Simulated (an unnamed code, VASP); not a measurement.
# Ir: VASP beside the unnamed code

The input INCAR:

```
PREC = Accurate ; ENCUT = 500
EDIFF = 1E-6 ; ISMEAR = 1
SIGMA = 0.3 ; LREAL = F
LASPH = T ; NELM = 120
ALGO = Normal ; ISIF = 2
LWAVE = F ; LCHARG = T
GGA = CA ; LELF = T
LVHAR = T ; NBANDS = 14
GGA_COMPAT = F
```

KPOINTS

```
Automatic mesh
0
Gamma
  14 14 14
```

File POSCAR:

```
Ir
1.0
    0.0000000000      1.9060927672      1.9060927672
    1.9060927672      0.0000000000      1.9060927672
    1.9060927672      1.9060927672      0.0000000000
Ir
1
Direct
    0.0000000000      0.0000000000      0.0000000000
```

Input for the unnamed code:

```yaml
crystal:
  lattice:
    - [0.0, 1.9060927672, 1.9060927672]
    - [1.9060927672, 0.0, 1.9060927672]
    - [1.9060927672, 1.9060927672, 0.0]
  atoms:
    - { symbol: Ir, position: [0.0, 0.0, 0.0] }
hamiltonian:
  xc: lda
  pseudopotentials:
    kind: paw
    paw:
      Ir: "pseudopotentials/Ir.paw"
basis:
  ecutwfc: 420
  fft_grid_basis: typed
kpoints:
  mp_grid: { grid: [14, 14, 14], shift: [0, 0, 0] }
magnetization:
  spin_polarized: false
scf:
  occupations: { method: methfessel_paxton, width: 0.3 }
  lower_state_search: "off"
output:
  stress: true
```

Alike in both runs: task single point; functional LDA; k mesh 14 × 14 × 14; occupations methfessel-paxton of order 1, width 0.3 eV; no spin polarisation.

|  | VASP | unnamed code |
| --- | --- | --- |
| version | VASP 6.6.1 | unnamed code |
| potentials or method | VASP PAW LDA potentials, release 64 (Ir_sv_GW), cutoff 500 eV | plane waves (420 eV) with PAW, scalar-relativistic |
| valence electrons in the cell | 17 | 17 |

|  | VASP | unnamed code | unnamed code less VASP |
| --- | --- | --- | --- |
| pressure (GPa) | -2.0 | -0.2 | +1.75 |

LDA's correlation is that of Perdew and Zunger in VASP and of Perdew and Wang (1992) in the unnamed code.

Neither program's run includes spin-orbit coupling.

Cost of the runs:

- unnamed code: 0.59 s of wall time on 2 threads of an Arm Neoverse V2, started by `dft run input.yaml --threads 2 --pin off --max-ram 5120MiB --backend cpu --events-out ev --progress --plain --runs-dir out`.

Each run was timed once on a host shared with other jobs, which can slow it. A run may also have computed things that aren't shown. The unnamed code was a development build. These times show the scale of the cost.
